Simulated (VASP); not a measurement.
# Mo in VASP: single point with PBE

Aim: the single point of Mo with PBE.

Program: VASP 6.6.1. These are calculated values, not measurements. Logs are shortened: lines on timing, memory, paths and dates and some standing lists are left out, and cuts for length are marked.

## 1. The cell of the first run

The cell holds a slab with vacuum, 4 atoms: a = 3.160 Å, b = 3.160 Å, c = 19.741 Å, α = 90.00°, β = 90.00°, γ = 90.00°.

## 2. Single point, PBE

Contents of INCAR:

```
PREC = Accurate
ENCUT = 400
EDIFF = 1E-6
ISMEAR = 0
SIGMA = 0.1
LREAL = False
LASPH = True
NELM = 120
ALGO = Normal
ISIF = 2
LWAVE = False
LCHARG = False
LDIPOL = True
IDIPOL = 3
DIPOL = 0.5 0.5 0.500
GGA = PE
NBANDS = 36
GGA_COMPAT = False
NELMDL = -8
```

Contents of KPOINTS:

```
Automatic mesh
0
Gamma
  11 11 1
```

Contents of POSCAR:

```
Mo
1.0
    3.1604413624      0.0000000000      0.0000000000
    0.0000000000      3.1604413624      0.0000000000
    0.0000000000      0.0000000000     19.7406620436
Mo
4
Direct
    0.5000000000      0.5000000000      0.3799264677
    0.0000000000      0.0000000000      0.4599754892
    0.5000000000      0.5000000000      0.5400245108
    0.0000000000      0.0000000000      0.6200735323
```

Potentials or basis: VASP PAW PBE potentials, release 64 (Mo_sv).

On the command line:

```console
cat potpaw_PBE.64/Mo_sv/POTCAR > POTCAR
mpirun -np 1 vasp_std > vasp.out
```

OUTCAR:

```text
PREC = Accurate
   ENCUT = 400
   EDIFF = 1E-6
   ISMEAR = 0
   LREAL = False
   LASPH = True
   NELM = 120
   ISIF = 2
   GGA = PE
   NELMDL = -8

 ion  position               nearest neighbor table
   1  0.500  0.500  0.380-   2 2.74   2 2.74   2 2.74   2 2.74   3 3.16
   2  0.000  0.000  0.460-   1 2.74   1 2.74   1 2.74   1 2.74   3 2.74   3 2.74   3 2.74   3 2.74
                             4 3.16
   3  0.500  0.500  0.540-   4 2.74   4 2.74   4 2.74   4 2.74   2 2.74   2 2.74   2 2.74   2 2.74
                             1 3.16
   4  0.000  0.000  0.620-   3 2.74   3 2.74   3 2.74   3 2.74   2 3.16

  LATTYP: Found a simple tetragonal cell.
 ALAT       =     3.1604413624
 C/A-ratio  =     6.2461725373

  Lattice vectors:

 A1 = (   3.1604413624,   0.0000000000,   0.0000000000)
 A2 = (   0.0000000000,   3.1604413624,   0.0000000000)
 A3 = (   0.0000000000,   0.0000000000,  19.7406620436)

Analysis of symmetry for initial positions (statically):
=====================================================================
 Subroutine PRICEL returns:
 Original cell was already a primitive cell.

 Routine SETGRP: Setting up the symmetry group for a
 simple tetragonal supercell.

 Subroutine GETGRP returns: Found 16 space group operations
 (whereof  8 operations were pure point group operations)
 out of a pool of 16 trial point group operations.

The static configuration has the point symmetry C_4v.
 The point group associated with its full space group is D_4h.

Analysis of symmetry for dynamics (positions and initial velocities):
=====================================================================
 Subroutine PRICEL returns:
 Original cell was already a primitive cell.

 Routine SETGRP: Setting up the symmetry group for a
 simple tetragonal supercell.

 Subroutine GETGRP returns: Found 16 space group operations
 (whereof  8 operations were pure point group operations)
 out of a pool of 16 trial point group operations.

The dynamic configuration has the point symmetry C_4v.
 The point group associated with its full space group is D_4h.

 Subroutine INISYM returns: Found 16 space group operations
 (whereof  8 operations are pure point group operations),
 and found     1 'primitive' translations

----------------------------------------------------------------------------------------

                                     Primitive cell

  volume of cell :     197.1774

  direct lattice vectors                    reciprocal lattice vectors
     3.160441362  0.000000000  0.000000000     0.316411502  0.000000000  0.000000000
     0.000000000  3.160441362  0.000000000     0.000000000  0.316411502  0.000000000
     0.000000000  0.000000000 19.740662044     0.000000000  0.000000000  0.050656862

  length of vectors
     3.160441362  3.160441362 19.740662044     0.316411502  0.316411502  0.050656862

  position of ions in fractional coordinates (direct lattice)
     0.500000000  0.500000000  0.379926468
     0.000000000  0.000000000  0.459975489
     0.500000000  0.500000000  0.540024511
     0.000000000  0.000000000  0.620073532

  ion indices of the primitive-cell ions
   primitive index   ion index
                 1           1
                 2           2
                 3           3
                 4           4

----------------------------------------------------------------------------------------

 KPOINTS: Automatic mesh

Automatic generation of k-mesh.
 Grid dimensions read from file:
 generate k-points for:   11   11    1

 Generating k-lattice:

  Cartesian coordinates                     Fractional coordinates (reciprocal lattice)
     0.028764682  0.000000000  0.000000000     0.090909091  0.000000000  0.000000000
     0.000000000  0.028764682  0.000000000     0.000000000  0.090909091  0.000000000
     0.000000000  0.000000000  0.050656862     0.000000000  0.000000000  1.000000000

  Length of vectors
     0.028764682  0.028764682  0.050656862

  Shift w.r.t. Gamma in fractional coordinates (k-lattice)
     0.000000000  0.000000000  0.000000000

 Subroutine IBZKPT returns following result:
 ===========================================

 Found     21 irreducible k-points:

 Following reciprocal coordinates:
            Coordinates               Weight
  0.000000  0.000000  0.000000      1.000000
  0.090909  0.000000  0.000000      4.000000
  0.181818  0.000000  0.000000      4.000000
  0.272727  0.000000  0.000000      4.000000
  0.363636  0.000000  0.000000      4.000000
  0.454545  0.000000  0.000000      4.000000
[... 13 lines left out ...]
  0.454545  0.363636  0.000000      8.000000
  0.454545  0.454545  0.000000      4.000000
   k-points           NKPTS =     21   k-points in BZ     NKDIM =     21   number of bands    NBANDS=     36
   number of dos      NEDOS =    301   number of ions     NIONS =      4
   total plane-waves  NPLWV =  80640
   dimension x,y,z NGX =    24 NGY =   24 NGZ =  140
   dimension x,y,z NGXF=    48 NGYF=   48 NGZF=  280
   ions per type =               4
   NGX,Y,Z   is equivalent  to a cutoff of  12.62, 12.62, 11.79 a.u.
   NGXF,Y,Z  is equivalent  to a cutoff of  25.25, 25.25, 23.58 a.u.
 SYSTEM =  unknown system
   PREC   = accura    normal or accurate (medium, high low for compatibility)
   ISTART =      0    job   : 0-new  1-cont  2-samecut
   ICHARG =      2    charge: 1-file 2-atom 10-const
   ISPIN  =      1    spin polarized calculation?
   LNONCOLLINEAR =      F non collinear calculations
   LSORBIT =      F    spin-orbit coupling
   LASPH  =      T    aspherical Exc in radial PAW
   ENCUT  =  400.0 eV  29.40 Ry    5.42 a.u.   5.15  5.15 32.19*2*pi/ulx,y,z
   NELM   =    120;   NELMIN=  2; NELMDL= -8     # of ELM steps
   EDIFF  = 0.1E-05   stopping-criterion for ELM
   LREAL  =      F    real-space projection
   EDIFFG = 0.1E-04   stopping-criterion for IOM
   NSW    =      0    number of steps for IOM
   IBRION =     -1    ionic relax: 0-MD 1-quasi-New 2-CG
   NFREE  =      0    steps in history (QN), initial steepest desc. (CG)
   ISIF   =      2    stress and relaxation
   ISYM   =      2    0-nonsym 1-usesym 2-fastsym
   POTIM  = 0.5000    time-step for ionic-motion
   TEBEG  =    0.0;   TEEND  =   0.0 temperature during run
   PSTRESS=    0.0 pullay stress
   NELECT =      56.0000    total number of electrons
   NUPDOWN=      -1.0000    fix difference up-down
   EMIN   =  10.00;   EMAX   =-10.00  energy-range for DOS
   EFERMI =   0.00;   METHOD = LEGACY
   ISMEAR =     0;   SIGMA  =   0.10  broadening in eV -4-tet -1-fermi 0-gaus
   EFERMI_NEDOS =   21; number of points for ismear=-14 and -15
   IALGO  =     38    algorithm
   IMIX   =      4    mixing-type and parameters
     AMIX     =   0.40;   BMIX     =  1.00
     AMIX_MAG =   1.60;   BMIX_MAG =  1.00
  volume/ion in A,a.u.               =      49.29       332.65
  Fermi-wavevector in a.u.,A,eV,Ry     =   1.076098  2.033530 15.755365  1.157987
  Thomas-Fermi vector in A             =   2.211973
   LORBIT       =      0    0 simple, 1 ext, 2 COOP (PROOUT), +10 PAW based schemes
   GGA     = PE    functional components
   LHFCALC =     F    Hartree Fock is set to
   AEXX    =    0.0000 exact exchange contribution
   IVDW    =     0    specifies the selected vdW correction
   LEPSILON=     F    determine dielectric tensor
   LRPA    =     F    only Hartree local field effects (RPA)
 non-spin polarized calculation
 Gauss-broadening in eV      SIGMA  =   0.10
  energy-cutoff  :      400.00
  volume of cell :      197.18
 maximum number of plane-waves:      3617
 NGX is ok and might be reduce to    24

 number of electron      56.0000006 magnetization

 dipolmoment           0.000000      0.000000     -0.000000 electrons x Angstroem

 Free energy of the ion-electron system (eV)
  ---------------------------------------------------
  ext. energy  EPLUGINS =         0.00000000
  ---------------------------------------------------
  free energy    TOTEN  =       -39.38337800 eV

  energy without entropy =      -39.35973499  energy(sigma->0) =      -39.37155649

 E-fermi :   1.4042     XC(G=0):  -5.4914

 val. band max:        1.3717526297   @ k =   0.0909   0.0000   0.0000
 cond. band min:       1.4140081736   @ k =   0.3636   0.1818   0.0000
 fundamental gap:      0.0422555439
 Fermi energy:         1.4041789714

 k-point     1 :       0.0000    0.0000    0.0000
  band No.  band energies     occupation
      1     -59.5934      2.00000
      2     -59.3994      2.00000
      3     -59.1841      2.00000
      4     -59.1594      2.00000
      5     -33.8450      2.00000
      6     -33.7513      2.00000
[... 28 lines left out ...]
     35       3.7764      0.00000
     36       3.8156      0.00000

 k-point     2 :       0.0909    0.0000    0.0000
  band No.  band energies     occupation
      1     -59.5856      2.00000
      2     -59.3977      2.00000
      3     -59.1845      2.00000
      4     -59.1627      2.00000
      5     -33.8523      2.00000
      6     -33.8268      2.00000
[... 28 lines left out ...]
     35       3.4842      0.00000
     36       3.7152      0.00000

 k-point     3 :       0.1818    0.0000    0.0000
  band No.  band energies     occupation
      1     -59.5633      2.00000
      2     -59.3937      2.00000
      3     -59.1860      2.00000
      4     -59.1715      2.00000
      5     -33.9320      2.00000
      6     -33.8877      2.00000
[... 28 lines left out ...]
     35       3.2816      0.00000
     36       3.3042      0.00000
[... 625 lines left out ...]
 k-point    20 :       0.4545    0.3636    0.0000
  band No.  band energies     occupation
      1     -59.4233      2.00000
      2     -59.4098      2.00000
      3     -59.1828      2.00000
      4     -59.1823      2.00000
      5     -34.0893      2.00000
      6     -34.0728      2.00000
[... 28 lines left out ...]
     35       4.1206      0.00000
     36       4.2459      0.00000

 k-point    21 :       0.4545    0.4545    0.0000
  band No.  band energies     occupation
      1     -59.4157      2.00000
      2     -59.4110      2.00000
      3     -59.1798      2.00000
      4     -59.1797      2.00000
      5     -34.1203      2.00000
      6     -34.1143      2.00000
[... 28 lines left out ...]
     35       4.1449      0.00000
     36       4.3526      0.00000

------------------------ aborting loop because EDIFF is reached ----------------------------------------

 vacuum level on the upper side and lower side of the slab       (xc-potential included)        -0.196        -0.196

  FORCE on cell =-STRESS in cart. coord.  units (eV):
  Direction    XX          YY          ZZ          XY          YZ          ZX
  --------------------------------------------------------------------------------------
  -------------------------------------------------------------------------------------
  Total       -7.8079035     -7.8079035     -5.8536923      0.0000000      0.0000000      0.0000000
  in kB      -63.4436019    -63.4436019    -47.5645379      0.0000000      0.0000000      0.0000000
  external PRESSURE =     -58.1505806 kB  Pullay stress =       0.0000000 kB

 VOLUME and BASIS-vectors are now :
 -----------------------------------------------------------------------------
  energy-cutoff  :      400.00
  volume of cell :      197.18
      direct lattice vectors                 reciprocal lattice vectors
     3.160441362  0.000000000  0.000000000     0.316411502  0.000000000  0.000000000
     0.000000000  3.160441362  0.000000000     0.000000000  0.316411502  0.000000000
     0.000000000  0.000000000 19.740662044     0.000000000  0.000000000  0.050656862

 POSITION                                       TOTAL-FORCE (eV/Angst)
 -----------------------------------------------------------------------------------
      1.58022      1.58022      7.50000         0.000000      0.000000      1.695799
      0.00000      0.00000      9.08022         0.000000      0.000000     -1.642308
      1.58022      1.58022     10.66044         0.000000      0.000000      1.642308
      0.00000      0.00000     12.24066         0.000000     -0.000000     -1.695799
 -----------------------------------------------------------------------------------
    total drift:                                0.000000     -0.000000      0.000000

  FREE ENERGIE OF THE ION-ELECTRON SYSTEM (eV)
  ---------------------------------------------------
  free  energy   TOTEN  =       -39.3833779986 eV

  energy  without entropy=      -39.3597349884  energy(sigma->0) =      -39.37155649

 vacuum level on the upper side and lower side of the slab         5.080         5.080
```

Wall time 3.5 min (1 thread of Intel Xeon (Emerald Rapids), shared host); peak memory 0.3 GiB.

Results:

* Free energy: -39.3834 eV
* Largest force: 1.696 eV/Å
* Band gap on the k mesh: zero (bands 28 and 29 overlap by 1.74 eV)

Forces in eV/Å, atoms in the order of the input:
```
Mo   0.000  0.000  1.696
Mo   0.000  0.000 -1.642
Mo   0.000  0.000  1.642
Mo   0.000  0.000 -1.696
```

The gap in the log of VASP goes by the Fermi energy; the results here count the filled bands.